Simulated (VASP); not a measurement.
# Ta5Si (P4/mmm) in VASP: a series of runs, part 2 of 2

VASP 6.6.1.

## 3. Relaxation of cell and atoms, PBE

This run uses another cell than the first one, of 16.21 Å³/atom.

File INCAR:

```
SYSTEM = Ta5Si
ALGO = Normal
EDIFF = 1E-6
EDIFFG = -0.08
ENCUT = 600
GGA = PE
IBRION = 2
ISIF = 3
ISMEAR = 0
LASPH = .True.
LCHARG = .False.
LREAL = .False.
LWAVE = .False.
NELM = 80
NSW = 36
PREC = Accurate
SIGMA = 0.2
```

File KPOINTS:

```
k-points
0
Gamma
  5 5 2
  0 0 0
```

File POSCAR:

```
Ta5Si
1.0
    3.2000000000      0.0000000000      0.0000000000
    0.0000000000      3.2000000000      0.0000000000
    0.0000000000      0.0000000000      9.5000000000
Ta Si
5 1
Direct
    0.5000000000      0.5000000000      0.1667000000
    0.0000000000      0.0000000000      0.3333000000
    0.5000000000      0.5000000000      0.8333000000
    0.0000000000      0.0000000000      0.6667000000
    0.5000000000      0.5000000000      0.5000000000
    0.0000000000      0.0000000000      0.0000000000
```

Potentials or basis: VASP PAW PBE potentials, release 64 (Ta_pv, Si).

Command:

```
$ cat potpaw_PBE.64/Ta_pv/POTCAR potpaw_PBE.64/Si/POTCAR > POTCAR
$ mpirun -np 1 vasp_std > vasp.out
```

OUTCAR:

```text
SYSTEM = Ta5Si
   EDIFF = 1E-6
   EDIFFG = -0.08
   ENCUT = 600
   GGA = PE
   IBRION = 2
   ISIF = 3
   ISMEAR = 0
   LASPH = .True.
   LREAL = .False.
   NELM = 80
   NSW = 36
   PREC = Accurate

 ion  position               nearest neighbor table
   1  0.500  0.500  0.167-   2 2.76   2 2.76   2 2.76   2 2.76   6 2.76   6 2.76   6 2.76   6 2.76
                             5 3.17   3 3.17
   2  0.000  0.000  0.333-   1 2.76   1 2.76   1 2.76   1 2.76   5 2.76   5 2.76   5 2.76   5 2.76
                             6 3.17   4 3.17
   3  0.500  0.500  0.833-   4 2.76   4 2.76   4 2.76   4 2.76   6 2.76   6 2.76   6 2.76   6 2.76
                             5 3.17   1 3.17
   4  0.000  0.000  0.667-   3 2.76   3 2.76   3 2.76   3 2.76   5 2.76   5 2.76   5 2.76   5 2.76
                             6 3.17   2 3.17
   5  0.500  0.500  0.500-   2 2.76   4 2.76   2 2.76   4 2.76   2 2.76   4 2.76   2 2.76   4 2.76
                             3 3.17   1 3.17
   6  0.000  0.000  0.000-   1 2.76   3 2.76   1 2.76   3 2.76   1 2.76   3 2.76   1 2.76   3 2.76
                             2 3.17   4 3.17

  LATTYP: Found a simple tetragonal cell.
 ALAT       =     3.2000000000
 C/A-ratio  =     2.9687500000

  Lattice vectors:

 A1 = (   3.2000000000,   0.0000000000,   0.0000000000)
 A2 = (   0.0000000000,   3.2000000000,   0.0000000000)
 A3 = (   0.0000000000,   0.0000000000,   9.5000000000)

Analysis of symmetry for initial positions (statically):
=====================================================================
 Subroutine PRICEL returns:
 Original cell was already a primitive cell.

 Routine SETGRP: Setting up the symmetry group for a
 simple tetragonal supercell.

 Subroutine GETGRP returns: Found 16 space group operations
 (whereof 16 operations were pure point group operations)
 out of a pool of 16 trial point group operations.

The static configuration has the point symmetry D_4h.

Analysis of symmetry for dynamics (positions and initial velocities):
=====================================================================
 Subroutine PRICEL returns:
 Original cell was already a primitive cell.

 Routine SETGRP: Setting up the symmetry group for a
 simple tetragonal supercell.

 Subroutine GETGRP returns: Found 16 space group operations
 (whereof 16 operations were pure point group operations)
 out of a pool of 16 trial point group operations.

The dynamic configuration has the point symmetry D_4h.

 Subroutine INISYM returns: Found 16 space group operations
 (whereof 16 operations are pure point group operations),
 and found     1 'primitive' translations

----------------------------------------------------------------------------------------

                                     Primitive cell

  volume of cell :      97.2800

  direct lattice vectors                    reciprocal lattice vectors
     3.200000000  0.000000000  0.000000000     0.312500000  0.000000000  0.000000000
     0.000000000  3.200000000  0.000000000     0.000000000  0.312500000  0.000000000
     0.000000000  0.000000000  9.500000000     0.000000000  0.000000000  0.105263158

  length of vectors
     3.200000000  3.200000000  9.500000000     0.312500000  0.312500000  0.105263158

  position of ions in fractional coordinates (direct lattice)
     0.500000000  0.500000000  0.166700000
[... 49 lines left out ...]
  0.000000  0.000000  0.500000      1.000000
  0.200000  0.000000  0.500000      4.000000
  0.400000  0.000000  0.500000      4.000000
  0.200000  0.200000  0.500000      4.000000
  0.400000  0.200000  0.500000      8.000000
  0.400000  0.400000  0.500000      4.000000
   k-points           NKPTS =     12   k-points in BZ     NKDIM =     12   number of bands    NBANDS=     35
   number of dos      NEDOS =    301   number of ions     NIONS =      6
   total plane-waves  NPLWV =  62720
   dimension x,y,z NGX =    28 NGY =   28 NGZ =   80
   dimension x,y,z NGXF=    56 NGYF=   56 NGZF=  160
   ions per type =               5   1
   NGX,Y,Z   is equivalent  to a cutoff of  14.55, 14.55, 14.00 a.u.
   NGXF,Y,Z  is equivalent  to a cutoff of  29.09, 29.09, 28.00 a.u.
 SYSTEM =  Ta5Si
   PREC   = accura    normal or accurate (medium, high low for compatibility)
   ISTART =      0    job   : 0-new  1-cont  2-samecut
   ICHARG =      2    charge: 1-file 2-atom 10-const
   ISPIN  =      1    spin polarized calculation?
   LNONCOLLINEAR =      F non collinear calculations
   LSORBIT =      F    spin-orbit coupling
   LASPH  =      T    aspherical Exc in radial PAW
   ENCUT  =  600.0 eV  44.10 Ry    6.64 a.u.   6.39  6.39 18.97*2*pi/ulx,y,z
   NELM   =     80;   NELMIN=  2; NELMDL= -5     # of ELM steps
   EDIFF  = 0.1E-05   stopping-criterion for ELM
   LREAL  =      F    real-space projection
   EDIFFG = -.8E-01   stopping-criterion for IOM
   NSW    =     36    number of steps for IOM
   IBRION =      2    ionic relax: 0-MD 1-quasi-New 2-CG
   NFREE  =      1    steps in history (QN), initial steepest desc. (CG)
   ISIF   =      3    stress and relaxation
   ISYM   =      2    0-nonsym 1-usesym 2-fastsym
   POTIM  = 0.5000    time-step for ionic-motion
   TEBEG  =    0.0;   TEEND  =   0.0 temperature during run
   PSTRESS=    0.0 pullay stress
   NELECT =      59.0000    total number of electrons
   NUPDOWN=      -1.0000    fix difference up-down
   EMIN   =  10.00;   EMAX   =-10.00  energy-range for DOS
   EFERMI =   0.00;   METHOD = LEGACY
   ISMEAR =     0;   SIGMA  =   0.20  broadening in eV -4-tet -1-fermi 0-gaus
   EFERMI_NEDOS =   21; number of points for ismear=-14 and -15
   IALGO  =     38    algorithm
   IMIX   =      4    mixing-type and parameters
     AMIX     =   0.40;   BMIX     =  1.00
     AMIX_MAG =   1.60;   BMIX_MAG =  1.00
  volume/ion in A,a.u.               =      16.21       109.41
  Fermi-wavevector in a.u.,A,eV,Ry     =   1.385748  2.618684 26.127240  1.920298
  Thomas-Fermi vector in A             =   2.510129
   LORBIT       =      0    0 simple, 1 ext, 2 COOP (PROOUT), +10 PAW based schemes
   GGA     = PE    functional components
   LHFCALC =     F    Hartree Fock is set to
   AEXX    =    0.0000 exact exchange contribution
   IVDW    =     0    specifies the selected vdW correction
   LEPSILON=     F    determine dielectric tensor
   LRPA    =     F    only Hartree local field effects (RPA)
 conjugate gradient relaxation of ions
 non-spin polarized calculation
 Gauss-broadening in eV      SIGMA  =   0.20
  energy-cutoff  :      600.00
  volume of cell :       97.28
 maximum number of plane-waves:      3268
 NGX is ok and might be reduce to    28

--------------------------------------- Ionic step        1  -------------------------------------------

 number of electron      58.9999999 magnetization

 Free energy of the ion-electron system (eV)
  ---------------------------------------------------
  ext. energy  EPLUGINS =         0.00000000
  ---------------------------------------------------
  free energy    TOTEN  =       -64.63775015 eV

  energy without entropy =      -64.56500185  energy(sigma->0) =      -64.60137600

------------------------ aborting loop because EDIFF is reached ----------------------------------------

  FORCE on cell =-STRESS in cart. coord.  units (eV):
  Direction    XX          YY          ZZ          XY          YZ          ZX
  --------------------------------------------------------------------------------------
  -------------------------------------------------------------------------------------
  Total       13.7505517     13.7505517      4.7364427      0.0000000      0.0000000      0.0000000
  in kB      226.4681558    226.4681558     78.0080292      0.0000000      0.0000000      0.0000000
  external PRESSURE =     176.9814469 kB  Pullay stress =       0.0000000 kB
[... 101 lines left out ...]
  FREE ENERGIE OF THE ION-ELECTRON SYSTEM (eV)
  ---------------------------------------------------
  free  energy   TOTEN  =       -65.2985375974 eV

  energy  without entropy=      -65.2202069011  energy(sigma->0) =      -65.25937225

[... ionic steps 4 to 7 ...]

--------------------------------------- Ionic step        8  -------------------------------------------

 number of electron      58.9999996 magnetization

------------------------ aborting loop because EDIFF is reached ----------------------------------------
[... 75 lines left out ...]
--------------------------------------- Ionic step       10  -------------------------------------------

 number of electron      58.9999998 magnetization

 Free energy of the ion-electron system (eV)
  ---------------------------------------------------
  ext. energy  EPLUGINS =         0.00000000
  ---------------------------------------------------
  free energy    TOTEN  =       -65.69067257 eV

  energy without entropy =      -65.60337097  energy(sigma->0) =      -65.64702177

 E-fermi :   6.2687     XC(G=0): -12.4128

 val. band max:        6.2369849319   @ k =   0.2000   0.0000   0.0000
 cond. band min:       6.2713716966   @ k =   0.2000   0.0000   0.5000
 fundamental gap:      0.0343867647
 Fermi energy:         6.2687122266

 k-point     1 :       0.0000    0.0000    0.0000
  band No.  band energies     occupation
      1     -28.1118      2.00000
      2     -27.9362      2.00000
      3     -27.9362      2.00000
      4     -27.8630      2.00000
      5     -27.8630      2.00000
      6     -27.7387      2.00000
[... 478 lines left out ...]
  FREE ENERGIE OF THE ION-ELECTRON SYSTEM (eV)
  ---------------------------------------------------
  free  energy   TOTEN  =       -65.6906725719 eV

  energy  without entropy=      -65.6033709653  energy(sigma->0) =      -65.64702177

 reached required accuracy - stopping structural energy minimisation
```

OSZICAR:

```text
N       E                     dE             d eps       ncg     rms          rms(c)
DAV:   1     0.612120023906E+03    0.61212E+03   -0.35230E+04   840   0.191E+03
DAV:   2    -0.356983526415E+02   -0.64782E+03   -0.63781E+03   898   0.532E+02
DAV:   3    -0.666594327769E+02   -0.30961E+02   -0.29229E+02  1085   0.941E+01
[... 110 lines left out ...]
DAV:   5    -0.656906640195E+02    0.20106E-04   -0.56686E-04  1027   0.167E-01    0.705E-02
DAV:   6    -0.656906690061E+02   -0.49866E-05   -0.23849E-04  1022   0.111E-01    0.271E-02
DAV:   7    -0.656906702816E+02   -0.12755E-05   -0.62157E-05  1000   0.582E-02    0.165E-02
DAV:   8    -0.656906728369E+02   -0.25553E-05   -0.48788E-06   870   0.161E-02    0.421E-03
DAV:   9    -0.656906725719E+02    0.26500E-06   -0.80461E-07   453   0.669E-03
  10 F= -.65690673E+02 E0= -.65647022E+02  d E =-.232325E-02
```

It took 3.6 min on 1 thread of Intel Xeon 6975P-C (Granite Rapids), shared host; peak memory 0.26 GiB.

Results:

```
Free energy                           : -65.6907 eV
Relaxed volume                        : 17.44 Å³/atom
Relaxed cell                          : a = 3.375 Å, b = 3.375 Å, c = 9.185 Å, α = 90.00°, β = 90.00°, γ = 90.00°
Space group after relaxing (to 0.1 Å) : P4/mmm (No. 123)
Energy gained by relaxing             : 175.5 meV/atom
Ionic steps                           : 10
Pressure after relaxing               : -0.1 GPa
Largest force after relaxing          : 0.044 eV/Å
Band gap on the k mesh                : zero (an odd number of electrons rules out a gap without spin polarisation)
```

Forces in eV/Å, atoms in the order of the input:
```
Ta   0.000  0.000 -0.044
Ta   0.000  0.000  0.044
Ta   0.000  0.000  0.044
Ta   0.000  0.000 -0.044
Ta   0.000  0.000  0.000
Si   0.000  0.000  0.000
```

Stress tensor (GPa, compression positive):
```
-0.21  0.00  0.00
 0.00 -0.21  0.00
 0.00  0.00  0.09
```

The path:
```csv
step,energy change (eV),largest force (eV/Å),pressure (GPa),volume (Å³)
1,0.0000,1.9195,17.70,97.28
2,0.7881,0.6345,-24.34,124.55
3,-0.6608,0.9632,-4.39,107.46
4,-0.6623,0.9959,-3.60,106.99
5,-0.9924,0.6209,-1.18,105.33
6,-1.0113,0.5274,-0.27,104.83
7,-1.0473,0.1507,0.61,104.28
8,-1.0506,0.0856,1.02,104.05
9,-1.0463,0.0448,-1.97,105.63
10,-1.0529,0.0439,-0.11,104.63
```

Final structure:
```
Ta Si
1.0
     3.37510    0.00000    0.00000
     0.00000    3.37510    0.00000
     0.00000    0.00000    9.18530
Ta Si
5 1
Direct
  0.50000 0.50000 0.15219
  0.00000 0.00000 0.32086
  0.50000 0.50000 0.84781
  0.00000 0.00000 0.67914
  0.50000 0.50000 0.50000
  0.00000 0.00000 0.00000
```

Caveat: the k points lie up to 0.37 Å⁻¹ apart in the final cell, too coarse for converged energies and pressures of a metal; spin-orbit coupling is left out, which moves the levels of the heavy elements; the relaxation stopped at a loose force limit of 0.08 eV/Å, so its end isn't a converged minimum.

## 4. Single point, PBE (15.81 Å³/atom)

This run uses another cell than the first one, of 15.81 Å³/atom.

File INCAR:

```
SYSTEM = Ta5Si
ALGO     = Fast           ! electronic algorithm
EDIFF    = 1E-6           ! SCF threshold, eV
ENCUT    = 520            ! plane-wave cutoff, eV
GGA      = PE             ! functional
ISIF     = 2              ! what is computed and relaxed
ISMEAR   = 0              ! smearing method
LASPH    = .TRUE.         ! aspherical terms in the spheres
LCHARG   = .FALSE.        ! write CHGCAR
LREAL    = .FALSE.        ! projectors in reciprocal space
LWAVE    = .FALSE.        ! write WAVECAR
NBANDS   = 38             ! bands
NELM     = 100            ! most SCF steps
PREC     = Accurate       ! precision mode
SIGMA    = 0.1            ! smearing width, eV
```

File KPOINTS:

```
k-points
0
G
  10 10 4
  0 0 0
```

File POSCAR:

```
Ta5Si
1.0
    3.2598704016      0.0000000000      0.0000000000
    0.0000000000      3.2598704016      0.0000000000
    0.0000000000      0.0000000000      8.9289695866
Ta Si
5 1
Direct
    0.5000000000      0.5000000000      0.1499818285
    0.0000000000      0.0000000000      0.3210392706
    0.5000000000      0.5000000000      0.8500181715
    0.0000000000      0.0000000000      0.6789607294
    0.5000000000      0.5000000000      0.5000000000
    0.0000000000      0.0000000000      0.0000000000
```

Command:

```
$ cat potpaw_PBE.64/Ta_pv/POTCAR potpaw_PBE.64/Si/POTCAR > POTCAR
$ mpirun -np 1 vasp_std > vasp.out
```

Wall time 92 s (1 thread of Intel Xeon 6975P-C (Granite Rapids), shared host); peak memory 0.3 GiB.

It converged, with:

- Free energy: -65.0809 eV
- Pressure: 22.4 GPa
- Largest force: 0.007 eV/Å
- Band gap on the k mesh: zero (an odd number of electrons rules out a gap without spin polarisation)

Forces on the atoms (eV/Å):
```
Ta   0.000  0.000  0.002
Ta   0.000  0.000  0.007
Ta   0.000  0.000 -0.002
Ta   0.000  0.000 -0.007
Ta   0.000  0.000  0.000
Si   0.000  0.000  0.000
```

Levels at points of the mesh, in eV from the Fermi level:
```tsv
k point	band 27	band 28	band 29	band 30	band 31	band 32	band 33	band 34
(0.00, 0.00, 0.00)	0.34	0.57	0.57	0.98	0.98	1.20	1.24	1.71
(0.50, 0.00, 0.00)	-0.88	-0.73	-0.57	-0.28	0.47	1.02	1.68	2.58
(0.50, 0.50, 0.00)	-0.89	-0.89	-0.10	0.76	0.76	2.86	2.86	2.97
(0.00, 0.00, 0.50)	0.02	0.51	0.55	0.55	0.80	0.80	0.87	2.61
(0.50, 0.00, 0.50)	-1.04	-0.32	0.01	0.20	0.47	0.70	1.20	2.05
(0.50, 0.50, 0.50)	-0.73	-0.73	0.44	0.44	0.61	2.33	3.09	3.09
```

Caveat: the cell stands under pressure; spin-orbit coupling is left out, which moves the levels of the heavy elements.

## 5. Summary

| task | cell | k mesh | cutoff (eV) | smearing | gap on the mesh (eV) | pressure (GPa) | largest force (eV/Å) |
| --- | --- | --- | --- | --- | --- | --- | --- |
| single point | a = 3.370, b = 3.370, c = 9.205 Å, 6 atoms, atomic positions A | 5 × 5 × 2 | 520 | gaussian 0.2 eV | none | 0.0 | 0.05 |
| relaxation of cell and atoms | relaxed from a = 3.200, b = 3.200, c = 9.500 Å, 6 atoms, atomic positions B | 5 × 5 × 2 | 600 | gaussian 0.2 eV | none | -0.1 | 0.04 |
| single point | a = 3.260, b = 3.260, c = 8.929 Å, 6 atoms, atomic positions C | 10 × 10 × 4 | 520 | gaussian 0.1 eV | none | 22.4 | 0.01 |

Alike in all rows: level PBE; potentials or basis VASP PAW PBE potentials, release 64 (Ta_pv, Si); no spin polarisation.

Caveats: some runs use coarse meshes; spin-orbit coupling is left out, which moves the levels of the heavy elements; the relaxation stopped at a loose force limit of 0.08 eV/Å, so its end isn't a converged minimum (at least some runs); the cell stands under pressure (at least some runs).

Total energies depend on the potentials used, so only differences within one code and one set of settings carry meaning.

The gap in the log of VASP goes by the Fermi energy; the results here count the filled bands.